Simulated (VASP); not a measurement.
# HfO2 (Fm-3m) in VASP: a series of runs

HfO2 is run at these levels: PBEsol; tasks: single point.

Program: VASP 6.6.1. These are calculated values, not measurements. Logs are shortened: lines on timing, memory, paths and dates and some standing lists are left out, and cuts for length are marked.

## (1) The cell of the first run

The structure is cubic, space group Fm-3m (No. 225). The conventional cell has a = 4.996 Å, b = 4.996 Å, c = 4.996 Å, α = 90.00°, β = 90.00°, γ = 90.00°. Hf (site symmetry m-3m) has 8 O at 2.16 Å within 2.9 Å. O (site symmetry -43m) has 4 Hf at 2.16 Å and 6 O at 2.50 Å within 2.9 Å.

## (2) Single point, PBEsol

INCAR

```
SYSTEM = HfO2
  PREC = Accurate
  ENCUT = 600
  EDIFF = 1E-6
  ISMEAR = 0
  SIGMA = 0.01
  LREAL = .FALSE.
  LASPH = .TRUE.
  NELM = 120
  ALGO = Normal
  ISIF = 2
  LWAVE = .FALSE.
  LCHARG = .FALSE.
  GGA = PS
  NBANDS = 18
  GGA_COMPAT = .FALSE.
```

KPOINTS

```
Automatic mesh
0
G
  8 8 8
  0 0 0
```

POSCAR

```
HfO2
1.0
    0.0000000000      2.4980876381      2.4980876381
    2.4980876381      0.0000000000      2.4980876381
    2.4980876381      2.4980876381      0.0000000000
Hf O
1 2
Direct
    0.0000000000      0.0000000000      0.0000000000
    0.2500000000      0.2500000000      0.2500000000
    0.7500000000      0.7500000000      0.7500000000
```

Potentials or basis: VASP PAW PBE potentials, release 64 (Hf_pv, O).

Launch:

```bash
> cat potpaw_PBE.64/Hf_pv/POTCAR potpaw_PBE.64/O/POTCAR > POTCAR
> mpirun -np 1 vasp_std > vasp.out
```

OUTCAR:

```text
SYSTEM = HfO2
   PREC = Accurate
   ENCUT = 600
   EDIFF = 1E-6
   ISMEAR = 0
   LREAL = .FALSE.
   LASPH = .TRUE.
   NELM = 120
   ISIF = 2
   GGA = PS

 ion  position               nearest neighbor table
   1  0.000  0.000  0.000-   2 2.16   3 2.16   3 2.16   3 2.16   3 2.16   2 2.16   2 2.16   2 2.16

   2  0.250  0.250  0.250-   1 2.16   1 2.16   1 2.16   1 2.16
   3  0.750  0.750  0.750-   1 2.16   1 2.16   1 2.16   1 2.16

  LATTYP: Found a face centered cubic cell.
 ALAT       =     4.9961752762

  Lattice vectors:

 A1 = (   0.0000000000,   2.4980876381,   2.4980876381)
 A2 = (   2.4980876381,   0.0000000000,   2.4980876381)
 A3 = (   2.4980876381,   2.4980876381,   0.0000000000)

Analysis of symmetry for initial positions (statically):
=====================================================================
 Subroutine PRICEL returns:
 Original cell was already a primitive cell.

 Routine SETGRP: Setting up the symmetry group for a
 face centered cubic supercell.

 Subroutine GETGRP returns: Found 48 space group operations
 (whereof 48 operations were pure point group operations)
 out of a pool of 48 trial point group operations.

The static configuration has the point symmetry O_h .

Analysis of symmetry for dynamics (positions and initial velocities):
=====================================================================
 Subroutine PRICEL returns:
 Original cell was already a primitive cell.

 Routine SETGRP: Setting up the symmetry group for a
 face centered cubic supercell.

 Subroutine GETGRP returns: Found 48 space group operations
 (whereof 48 operations were pure point group operations)
 out of a pool of 48 trial point group operations.

The dynamic configuration has the point symmetry O_h .

 Subroutine INISYM returns: Found 48 space group operations
 (whereof 48 operations are pure point group operations),
 and found     1 'primitive' translations

----------------------------------------------------------------------------------------

                                     Primitive cell

  volume of cell :      31.1783

  direct lattice vectors                    reciprocal lattice vectors
     0.000000000  2.498087638  2.498087638    -0.200153106  0.200153106  0.200153106
     2.498087638  0.000000000  2.498087638     0.200153106 -0.200153106  0.200153106
     2.498087638  2.498087638  0.000000000     0.200153106  0.200153106 -0.200153106

  length of vectors
     3.532829418  3.532829418  3.532829418     0.346675349  0.346675349  0.346675349

[... 83 lines left out ...]
   LREAL  =      F    real-space projection
   EDIFFG = 0.1E-04   stopping-criterion for IOM
   NSW    =      0    number of steps for IOM
   IBRION =     -1    ionic relax: 0-MD 1-quasi-New 2-CG
   NFREE  =      0    steps in history (QN), initial steepest desc. (CG)
   ISIF   =      2    stress and relaxation
   ISYM   =      2    0-nonsym 1-usesym 2-fastsym
   POTIM  = 0.5000    time-step for ionic-motion
   TEBEG  =    0.0;   TEEND  =   0.0 temperature during run
   PSTRESS=    0.0 pullay stress
   NELECT =      22.0000    total number of electrons
   NUPDOWN=      -1.0000    fix difference up-down
   EMIN   =  10.00;   EMAX   =-10.00  energy-range for DOS
   EFERMI =   0.00;   METHOD = LEGACY
   ISMEAR =     0;   SIGMA  =   0.01  broadening in eV -4-tet -1-fermi 0-gaus
   EFERMI_NEDOS =   21; number of points for ismear=-14 and -15
   IALGO  =     38    algorithm
   IMIX   =      4    mixing-type and parameters
     AMIX     =   0.40;   BMIX     =  1.00
     AMIX_MAG =   1.60;   BMIX_MAG =  1.00
  volume/ion in A,a.u.               =      10.39        70.13
  Fermi-wavevector in a.u.,A,eV,Ry     =   1.457465  2.754209 28.901543  2.124203
  Thomas-Fermi vector in A             =   2.574263
   LORBIT       =      0    0 simple, 1 ext, 2 COOP (PROOUT), +10 PAW based schemes
   GGA     = PS    functional components
   LHFCALC =     F    Hartree Fock is set to
   AEXX    =    0.0000 exact exchange contribution
   IVDW    =     0    specifies the selected vdW correction
   LEPSILON=     F    determine dielectric tensor
   LRPA    =     F    only Hartree local field effects (RPA)
 non-spin polarized calculation
 Gauss-broadening in eV      SIGMA  =   0.01
  energy-cutoff  :      600.00
  volume of cell :       31.18
 maximum number of plane-waves:      1056
   NGX = 15   NGY = 15   NGZ = 15

 number of electron      22.0000001 magnetization

 Free energy of the ion-electron system (eV)
  ---------------------------------------------------
  ext. energy  EPLUGINS =         0.00000000
  ---------------------------------------------------
  free energy    TOTEN  =       -31.63574562 eV

  energy without entropy =      -31.63574562  energy(sigma->0) =      -31.63574562

 E-fermi :   4.6694     XC(G=0): -12.3414

 val. band max:        4.5133643066   @ k =   0.5000   0.5000   0.0000
 cond. band min:       8.2987266059   @ k =   0.5000   0.5000   0.0000
 fundamental gap:      3.7853622993
 Fermi energy:         4.6694018598

 k-point     1 :       0.0000    0.0000    0.0000
  band No.  band energies     occupation
      1     -24.9141      2.00000
      2     -24.9141      2.00000
      3     -24.9141      2.00000
      4     -14.4559      2.00000
      5     -11.1291      2.00000
      6      -1.1667      2.00000
[... 481 lines left out ...]
      5     -12.0506      2.00000
      6      -0.6082      2.00000
[... 10 lines left out ...]
     17      15.6099      0.00000
     18      18.0069      0.00000

 [... further k-points ...]

------------------------ aborting loop because EDIFF is reached ----------------------------------------

  FORCE on cell =-STRESS in cart. coord.  units (eV):
  Direction    XX          YY          ZZ          XY          YZ          ZX
  --------------------------------------------------------------------------------------
  -------------------------------------------------------------------------------------
  Total        0.7421107      0.7421107      0.7421107      0.0000000      0.0000000     -0.0000000
  in kB       38.1352219     38.1352219     38.1352219      0.0000000      0.0000000     -0.0000000
  external PRESSURE =      38.1352219 kB  Pullay stress =       0.0000000 kB

 VOLUME and BASIS-vectors are now :
 -----------------------------------------------------------------------------
  energy-cutoff  :      600.00
  volume of cell :       31.18
      direct lattice vectors                 reciprocal lattice vectors
     0.000000000  2.498087638  2.498087638    -0.200153106  0.200153106  0.200153106
     2.498087638  0.000000000  2.498087638     0.200153106 -0.200153106  0.200153106
     2.498087638  2.498087638  0.000000000     0.200153106  0.200153106 -0.200153106

 POSITION                                       TOTAL-FORCE (eV/Angst)
 -----------------------------------------------------------------------------------
      0.00000      0.00000      0.00000         0.000000      0.000000     -0.000000
      1.24904      1.24904      1.24904         0.000000      0.000000     -0.000000
      3.74713      3.74713      3.74713        -0.000000     -0.000000      0.000000
 -----------------------------------------------------------------------------------
    total drift:                                0.000000      0.000000      0.000000

  FREE ENERGIE OF THE ION-ELECTRON SYSTEM (eV)
  ---------------------------------------------------
  free  energy   TOTEN  =       -31.6357456217 eV

  energy  without entropy=      -31.6357456217  energy(sigma->0) =      -31.63574562
```

stdout:

```text
POSCAR found type information on POSCAR HfO
 POSCAR found :  2 types and       3 ions
 scaLAPACK will be used
 -----------------------------------------------------------------------------
|                                                                             |
|                                                                             |
|     You enforced a specific xc type in the INCAR file but a different       |
|     I HOPE YOU KNOW WHAT YOU ARE DOING!                                     |
|                                                                             |
 -----------------------------------------------------------------------------

 LDA part: xc-table for (Slater+PW92), standard interpolation
 POSCAR, INCAR and KPOINTS ok, starting setup
 FFT: planning ... GRIDC
 FFT: planning ... GRID_SOFT
 FFT: planning ... GRID
 WAVECAR not read
 entering main loop
```

Wall time 36 s (1 thread of Intel Xeon 8259CL, shared host); peak memory 0.17 GiB.

Results:

* Free energy: -31.6357 eV
* Pressure: 3.8 GPa
* Band gap on the k mesh: 3.79 eV

Caveat: the cell stands under pressure; the PAW data sets were made with another functional, which shifts forces and pressure a little; spin-orbit coupling is left out, which moves the levels of the heavy elements. A k mesh can miss the band edges.

## (3) Single point, PBEsol

This run uses another cell than the first one, of 10.16 Å³/atom.

INCAR

```
SYSTEM = HfO2
  ALGO = Normal
  EDIFF = 1E-6
  ENCUT = 600
  GGA = PS
  GGA_COMPAT = .FALSE.
  ISIF = 2
  ISMEAR = 0
  LASPH = .TRUE.
  LCHARG = .FALSE.
  LREAL = .FALSE.
  LWAVE = .FALSE.
  NBANDS = 18
  NELM = 120
  PREC = Accurate
  SIGMA = 0.01
```

KPOINTS

```
k-points
0
G
  8 8 8
  0 0 0
```

POSCAR

```
HfO2
1.0
    0.0000000000      2.4794701624      2.4794701624
    2.4794701624      0.0000000000      2.4794701624
    2.4794701624      2.4794701624      0.0000000000
Hf O
1 2
Direct
    0.0000000000      0.0000000000      0.0000000000
    0.2500000000      0.2500000000      0.2500000000
    0.7500000000      0.7500000000      0.7500000000
```

Potentials or basis: VASP PAW PBE potentials, release 64 (Hf_pv, O).

Launch:

```bash
> cat potpaw_PBE.64/Hf_pv/POTCAR potpaw_PBE.64/O/POTCAR > POTCAR
> mpirun -np 1 vasp_std > vasp.out
```

Run time: 30 s. Hardware: 1 thread of Intel Xeon 8259CL, shared host; peak memory 0.16 GiB.

The run converged. Its results:

| Item | Value |
| --- | --- |
| Free energy | -31.6028 eV |
| Pressure | 10.6 GPa |
| Band gap on the k mesh | 3.84 eV |

Levels at points of the mesh, in eV from the valence-band top:
| k point | band 8 | band 9 | band 10 | band 11 | band 12 | band 13 | band 14 | band 15 |
| --- | --- | --- | --- | --- | --- | --- | --- | --- |
| (0.00, 0.00, 0.00) | -5.83 | -0.65 | -0.65 | -0.65 | 3.93 | 3.93 | 6.18 | 11.28 |
| (0.50, 0.00, 0.00) | -3.18 | -2.92 | -1.93 | -1.93 | 4.76 | 4.76 | 7.60 | 9.05 |
| (0.50, 0.50, 0.00) | -3.65 | -1.66 | -1.66 | 0.00 | 3.84 | 5.78 | 7.22 | 8.73 |

Caveat: the cell stands under pressure; the PAW data sets were made with another functional, which shifts forces and pressure a little; spin-orbit coupling is left out, which moves the levels of the heavy elements. A k mesh can miss the band edges.

## (4) Single point, PBEsol

This run uses another cell than the first one, of 10.48 Å³/atom.

INCAR

```
SYSTEM = HfO2
  PREC = Accurate
  ENCUT = 600
  EDIFF = 1E-6
  ISMEAR = 0
  SIGMA = 0.01
  LREAL = .FALSE.
  LASPH = .TRUE.
  NELM = 120
  ALGO = Normal
  ISIF = 2
  LWAVE = .FALSE.
  LCHARG = .FALSE.
  GGA = PS
  NBANDS = 18
  GGA_COMPAT = .FALSE.
```

KPOINTS

```
Automatic mesh
0
G
  8 8 8
  0 0 0
```

POSCAR

```
HfO2
1.0
    0.0000000000      2.5049537736      2.5049537736
    2.5049537736      0.0000000000      2.5049537736
    2.5049537736      2.5049537736      0.0000000000
Hf O
1 2
Direct
    0.0000000000      0.0000000000      0.0000000000
    0.2500000000      0.2500000000      0.2500000000
    0.7500000000      0.7500000000      0.7500000000
```

Launch:

```bash
> cat potpaw_PBE.64/Hf_pv/POTCAR potpaw_PBE.64/O/POTCAR > POTCAR
> mpirun -np 1 vasp_std > vasp.out
```

Run time: 33 s. Hardware: 1 thread of Intel Xeon 8259CL, shared host; peak memory 0.17 GiB.

Results (log left out):

- Free energy: -31.6406 eV
- Pressure: 1.5 GPa
- Band gap on the k mesh: 3.76 eV

Levels at points of the mesh, in eV from the valence-band top:
| k point | band 9 | band 10 | band 11 | band 12 | band 13 | band 14 |
| --- | --- | --- | --- | --- | --- | --- |
| (0.00, 0.00, 0.00) | -0.63 | -0.63 | -0.63 | 3.86 | 3.86 | 5.93 |
| (0.50, 0.00, 0.00) | -2.86 | -1.90 | -1.89 | 4.65 | 4.65 | 7.30 |
| (0.50, 0.50, 0.00) | -1.61 | -1.61 | 0.00 | 3.76 | 5.62 | 6.93 |

Caveat: the PAW data sets were made with another functional, which shifts forces and pressure a little; spin-orbit coupling is left out, which moves the levels of the heavy elements. A hybrid or GW would open this gap; PBEsol tends to underestimate it.

## (5) The runs side by side

```tsv
cell	gap on the mesh (eV)	pressure (GPa)
a = 3.533 Å, angles 60.0°, 3 atoms	3.79	3.8
a = 3.507 Å, angles 60.0°, 3 atoms	3.84	10.6
a = 3.543 Å, angles 60.0°, 3 atoms	3.76	1.5
```

Alike in all rows: task single point; level PBEsol; potentials or basis VASP PAW PBE potentials, release 64 (Hf_pv, O); no spin polarisation; k mesh 8 × 8 × 8; cutoff (eV) 600; smearing gaussian 0.01 eV.

Caveats: the PAW data sets were made with another functional, which shifts forces and pressure a little; spin-orbit coupling is left out, which moves the levels of the heavy elements; the cell stands under pressure (at least some runs).

Absolute energies hang on the potentials; compare differences alone.
